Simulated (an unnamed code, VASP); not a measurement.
## OsC2 in VASP and in the unnamed code

```
CELL_PARAMETERS angstrom
2.51293 0.00000 0.00000
-1.25647 2.17626 0.00000
0.00000 0.00000 9.77428
ATOMIC_POSITIONS crystal
Os 0.33333 0.66667 0.25000
Os 0.66667 0.33333 0.75000
C 0.33333 0.66667 0.62750
C 0.66667 0.33333 0.12750
C 0.33333 0.66667 0.87250
C 0.66667 0.33333 0.37250
```

Alike in both runs: task relaxation of cell and atoms; functional PBE; k mesh 6 × 6 × 2; occupations gaussian, width 0.1 eV; no spin polarisation.

|  | VASP | unnamed code |
| --- | --- | --- |
| version | VASP 6.6.1 | unnamed code |
| potentials or method | VASP PAW PBE potentials, release 64 (Os_sv_GW, C), cutoff 700 eV | scalar-relativistic, plane waves, PAW |
| valence electrons in the cell | 48 | 48 |

```tsv
	VASP	unnamed code	unnamed code less VASP
gap on the k mesh at the Fermi level, each at its own relaxed structure (eV)	none	none	-
relaxed volume (Å³/atom)	14.32	15.18	+0.852
relaxed length of the cell vector where the two differ most in proportion (Å)	9.756	10.297	+0.5408
```

A gap of «none» marks a metal or a gap that the smearing closes. One of these differences is far larger than is usual between the two programs; its cause wasn't traced.

The k mesh is coarse, so the values compare programs but aren't converged. Spin-orbit coupling is off throughout. Noted on VASP's run: the volume moved by over 15 %.

Run times:

|  | VASP | unnamed code |
| --- | --- | --- |
| wall time | not given | 30 s |
| run on | 1 core | 1 thread |
| processor | Intel Xeon Platinum 8375C (Ice Lake) | Arm Neoverse V2 |
| launch command | `mpirun -np 1 vasp_std > vasp.out` | `dft run input.yaml --threads 1 --pin off --max-ram 2560MiB --backend cpu --events-out ev --progress --plain --runs-dir out` |

Each time is that of a single run on a shared host, so it is rough. The unnamed code's time covers its whole relaxation, of 20 steps. The unnamed code was a development build.
